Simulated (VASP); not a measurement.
# SbP (P4/mmm) in VASP: a series of runs, part 2 of 2

VASP 6.6.1. The steps go on from the part before.

### 3 Single point, r2SCAN

This run uses another cell than the first one, of 20.73 Å³/atom.

Input file POSCAR:

```
SbP
1.0
    3.5720095573      0.0000000000      0.0000000000
    0.0000000000      3.5720095573      0.0000000000
    0.0000000000      0.0000000000      3.2487108751
Sb P
1 1
Direct
    0.5000000000      0.5000000000      0.5000000000
    0.0000000000      0.0000000000      0.0000000000
```

Input file INCAR.step1:

```
SYSTEM = SbP
ALGO = Normal
EDIFF = 1E-4
ENCUT = 520
GGA = PE
ISMEAR = 0
LASPH = .TRUE.
LCHARG = .FALSE.
LREAL = .FALSE.
LWAVE = .TRUE.
NBANDS = 12
NELM = 100
PREC = Accurate
SIGMA = 0.1
```

Input file INCAR.step2:

```
SYSTEM = SbP
ALGO = Normal
EDIFF = 1E-6
ENCUT = 520
ISIF = 2
ISMEAR = 0
ISTART = 1
LASPH = .TRUE.
LCHARG = .FALSE.
LMIXTAU = .TRUE.
LREAL = .FALSE.
LWAVE = .FALSE.
METAGGA = R2SCAN
NBANDS = 12
NELM = 100
PREC = Accurate
SIGMA = 0.1
```

Input file KPOINTS:

```
k-points
0
G
  6 6 6
  0 0 0
```

Potentials or basis: VASP PAW PBE potentials, release 64 (Sb, P).

The run is started by

```console
cat potpaw_PBE.64/Sb/POTCAR potpaw_PBE.64/P/POTCAR > POTCAR
cp INCAR.step1 INCAR
mpirun -np 1 vasp_std > vasp.out
cp INCAR.step2 INCAR
mpirun -np 1 vasp_std > vasp.out
```

OUTCAR:

```text
SYSTEM = SbP
   EDIFF = 1E-6
   ENCUT = 520
   ISIF = 2
   ISMEAR = 0
   ISTART = 1
   LASPH = .TRUE.
   LREAL = .FALSE.
   METAGGA = R2SCAN
   NELM = 100
   PREC = Accurate

 ion  position               nearest neighbor table
   1  0.500  0.500  0.500-   2 3.00   2 3.00   2 3.00   2 3.00   2 3.00   2 3.00   2 3.00   2 3.00

   2  0.000  0.000  0.000-   1 3.00   1 3.00   1 3.00   1 3.00   1 3.00   1 3.00   1 3.00   1 3.00

  LATTYP: Found a simple tetragonal cell.
 ALAT       =     3.5720095573
 C/A-ratio  =     0.9094910926

  Lattice vectors:

 A1 = (   3.5720095573,   0.0000000000,   0.0000000000)
 A2 = (   0.0000000000,   3.5720095573,   0.0000000000)
 A3 = (   0.0000000000,   0.0000000000,   3.2487108751)

Analysis of symmetry for initial positions (statically):
=====================================================================
 Subroutine PRICEL returns:
 Original cell was already a primitive cell.

 Routine SETGRP: Setting up the symmetry group for a
 simple tetragonal supercell.

 Subroutine GETGRP returns: Found 16 space group operations
 (whereof 16 operations were pure point group operations)
 out of a pool of 16 trial point group operations.

The static configuration has the point symmetry D_4h.

[... 169 lines left out ...]
  band No.  band energies     occupation
      1      -5.9877      2.00000
      2       3.1272      2.00000
      3       5.7587      2.00000
      4       5.7587      2.00000
      5       7.7755      2.00000
      6      11.9401      0.00000
      7      12.9675      0.00000
      8      14.9157      0.00000
      9      14.9157      0.00000
     10      15.7620      0.00000
     11      19.2996      0.00000
     12      21.1326      0.00000
[... 331 lines left out ...]
 k-point    24 :       0.5000    0.0000    0.3333
  band No.  band energies     occupation
      1      -1.9130      2.00000
      2      -1.2547      2.00000
      3       3.8541      2.00000
      4       4.2747      2.00000
      5       8.9096      0.00874
      6      10.9780      0.00000
      7      11.8819      0.00000
      8      11.9279      0.00000
      9      16.8837      0.00000
     10      17.0182      0.00000
     11      17.5928      0.00000
     12      18.0622      0.00000

 [... further k-points ...]
[... 5 lines left out ...]
  --------------------------------------------------------------------------------------
  -------------------------------------------------------------------------------------
  Total       -0.1216539     -0.1216539     -0.1165758      0.0000000      0.0000000      0.0000000
  in kB       -4.7021926     -4.7021926     -4.5059113      0.0000000      0.0000000      0.0000000
  external PRESSURE =      -4.6367655 kB  Pullay stress =       0.0000000 kB

 VOLUME and BASIS-vectors are now :
 -----------------------------------------------------------------------------
  energy-cutoff  :      520.00
  volume of cell :       41.45
      direct lattice vectors                 reciprocal lattice vectors
     3.572009557  0.000000000  0.000000000     0.279954458  0.000000000  0.000000000
     0.000000000  3.572009557  0.000000000     0.000000000  0.279954458  0.000000000
     0.000000000  0.000000000  3.248710875     0.000000000  0.000000000  0.307814403

 POSITION                                       TOTAL-FORCE (eV/Angst)
 -----------------------------------------------------------------------------------
      1.78600      1.78600      1.62436         0.000000      0.000000      0.000000
      0.00000      0.00000      0.00000         0.000000      0.000000      0.000000
 -----------------------------------------------------------------------------------
    total drift:                               -0.000000      0.000000     -0.000000

  FREE ENERGIE OF THE ION-ELECTRON SYSTEM (eV)
  ---------------------------------------------------
  free  energy   TOTEN  =       -33.3718063638 eV

  energy  without entropy=      -33.3648626667  energy(sigma->0) =      -33.36833452
```

OSZICAR.step1:

```text
N       E                     dE             d eps       ncg     rms          rms(c)
DAV:   1     0.219801637477E+02    0.21980E+02   -0.39675E+03   960   0.675E+02
DAV:   2    -0.748513066657E+01   -0.29465E+02   -0.28579E+02  1324   0.102E+02
DAV:   3    -0.867922462470E+01   -0.11941E+01   -0.11801E+01  1184   0.199E+01
DAV:   4    -0.868786039629E+01   -0.86358E-02   -0.86280E-02  1096   0.210E+00
DAV:   5    -0.868794544926E+01   -0.85053E-04   -0.85051E-04  1188   0.219E-01    0.369E+00
DAV:   6    -0.852413712662E+01    0.16381E+00   -0.68640E-01  1048   0.281E+00    0.215E+00
DAV:   7    -0.852304559931E+01    0.10915E-02   -0.34159E-02  1156   0.100E+00    0.105E+00
DAV:   8    -0.852139405363E+01    0.16515E-02   -0.40464E-03  1052   0.334E-01    0.102E-01
DAV:   9    -0.852130987845E+01    0.84175E-04   -0.73527E-04  1160   0.116E-01
   1 F= -.85213099E+01 E0= -.85180171E+01  d E =-.658560E-02
```

Run time: 90 s. Hardware: 1 thread of Intel Xeon 8259CL, shared host; peak memory 0.17 GiB.

What came out:

```
Free energy            : -33.3718 eV
Pressure               : -0.5 GPa
Band gap on the k mesh : zero (bands 5 and 6 overlap by 4.72 eV)
```

Caveat: the PAW data sets were made with another functional, which shifts forces and pressure a little; spin-orbit coupling is left out, which moves the levels of the heavy elements.

### 4 Relaxation of cell and atoms, r2SCAN

Input file POSCAR:

```
SbP
1.0
    3.3022689533      0.0000000000      0.0000000000
    0.0000000000      3.3022689533      0.0000000000
    0.0000000000      0.0000000000      4.3283310924
Sb P
1 1
Direct
    0.5000000000      0.5000000000      0.5000000000
    0.0000000000      0.0000000000      0.0000000000
```

Input file INCAR.step1:

```
PREC = Accurate ; ENCUT = 600
ISMEAR = 0 ; SIGMA = 0.1
LREAL = False ; LASPH = True
NELM = 100 ; GGA = PE
ALGO = Normal ; EDIFF = 1E-4
LWAVE = True ; LCHARG = False
```

Input file INCAR.step2:

```
PREC = Accurate ; ENCUT = 600
EDIFF = 1E-7 ; ISMEAR = 0
SIGMA = 0.1 ; LREAL = False
LASPH = True ; NELM = 100
ALGO = Normal ; ISIF = 3
LWAVE = False ; LCHARG = False
METAGGA = R2SCAN ; LMIXTAU = True
IBRION = 2 ; NSW = 90
EDIFFG = -0.04 ; ISTART = 1
```

Input file KPOINTS:

```
regular mesh
0
Gamma
  6 6 4
```

The run is started by

```console
cat potpaw_PBE.64/Sb/POTCAR potpaw_PBE.64/P/POTCAR > POTCAR
cp INCAR.step1 INCAR
mpirun -np 1 vasp_std > vasp.out
cp INCAR.step2 INCAR
mpirun -np 1 vasp_std > vasp.out
```

Wall time 17 min (1 thread of Intel Xeon 8259CL, shared host); peak memory 0.21 GiB.

The run converged. Its results:

```
Free energy                           : -33.4117 eV
Relaxed volume                        : 20.44 Å³/atom
Relaxed cell                          : a = 3.431 Å, b = 3.431 Å, c = 3.473 Å, α = 90.00°, β = 90.00°, γ = 90.00°
Space group after relaxing (to 0.1 Å) : Pm-3m (No. 221)
Energy gained by relaxing             : 234.8 meV/atom
Ionic steps                           : 14
Pressure after relaxing               : -0.1 GPa
Band gap on the k mesh                : zero (bands 5 and 6 overlap by 4.02 eV)
```

Stress tensor (GPa, compression positive):
```
-0.14  0.00  0.00
 0.00 -0.14  0.00
 0.00  0.00  0.01
```

The path:
| step | energy change (eV) | largest force (eV/Å) | pressure (GPa) | volume (Å³) |
| --- | --- | --- | --- | --- |
| 1 | 0.0000 | 0.0000 | -8.48 | 47.20 |
| 2 | -0.2374 | 0.0000 | 3.80 | 39.13 |
| 3 | -0.2448 | 0.0000 | 1.90 | 40.09 |
| 4 | -0.2455 | 0.0000 | 1.18 | 40.46 |
| 5 | -0.3042 | 0.0000 | -0.03 | 40.73 |
| 6 | -0.3895 | 0.0000 | -0.76 | 41.10 |
| 7 | -0.4667 | 0.0000 | -1.29 | 41.54 |
| 8 | -0.4668 | 0.0000 | -1.29 | 41.52 |
| 9 | -0.4345 | 0.0000 | -1.35 | 41.35 |
| 10 | -0.4670 | 0.0000 | -1.30 | 41.51 |
| 11 | -0.4597 | 0.0000 | -1.35 | 41.44 |
| 12 | -0.4671 | 0.0000 | -1.31 | 41.50 |
| 13 | -0.4635 | 0.0000 | 2.17 | 39.90 |
| 14 | -0.4696 | 0.0000 | -0.09 | 40.87 |

Final structure:
```yaml
crystal:
  lattice:
    - [3.43059, 0.00000, 0.00000]
    - [0.00000, 3.43059, 0.00000]
    - [0.00000, 0.00000, 3.47291]
  atoms:
    - { symbol: Sb, position: [0.50000, 0.50000, 0.50000] }
    - { symbol: P, position: [0.00000, 0.00000, 0.00000] }
```

Levels at points of the mesh, in eV from the Fermi level:
```
           k point  band 2  band 3  band 4  band 5  band 6  band 7  band 8  band 9
(0.00, 0.00, 0.00)   -5.34   -2.64   -2.38   -2.38    3.43    3.52    6.52    6.59
(0.50, 0.00, 0.00)  -11.41   -0.17    0.03    0.04    0.74    1.41    1.69    5.83
(0.50, 0.50, 0.00)   -9.02   -6.67   -6.67    0.60    3.47    4.36    4.36    7.05
(0.00, 0.00, 0.50)  -11.51   -0.01   -0.01    0.22    0.86    1.61    1.61    5.83
(0.50, 0.00, 0.50)   -9.14   -6.72   -6.70    0.75    3.64    4.53    4.61    7.20
(0.50, 0.50, 0.50)   -7.17   -3.49   -3.49   -3.43   -3.27   -3.27   -3.15   15.44
```

Caveat: the k points lie up to 0.45 Å⁻¹ apart in the final cell, too coarse for converged energies and pressures of a metal; a cell axis changed by over 15 % at a fixed basis, so the end point is rough; the PAW data sets were made with another functional, which shifts forces and pressure a little; spin-orbit coupling is left out, which moves the levels of the heavy elements.

### 5 The runs side by side

| task | cell | k mesh | cutoff (eV) | gap on the mesh (eV) | pressure (GPa) |
| --- | --- | --- | --- | --- | --- |
| single point | a = 3.302, b = 3.302, c = 4.328 Å, 2 atoms | 6 × 6 × 4 | 520 | none | -8.5 |
| single point | a = 3.572, b = 3.572, c = 3.249 Å, 2 atoms | 6 × 6 × 6 | 520 | none | -0.5 |
| relaxation of cell and atoms | relaxed from a = 3.302, b = 3.302, c = 4.328 Å, 2 atoms | 6 × 6 × 4 | 600 | none | -0.1 |

Alike in all rows: level r2SCAN; potentials or basis VASP PAW PBE potentials, release 64 (Sb, P); no spin polarisation; smearing gaussian 0.1 eV.

Caveats: some runs use coarse meshes; the PAW data sets were made with another functional, which shifts forces and pressure a little; spin-orbit coupling is left out, which moves the levels of the heavy elements; a cell axis changed by over 15 % at a fixed basis, so the end point is rough (at least some runs).

Absolute energies hang on the potentials; compare differences alone.
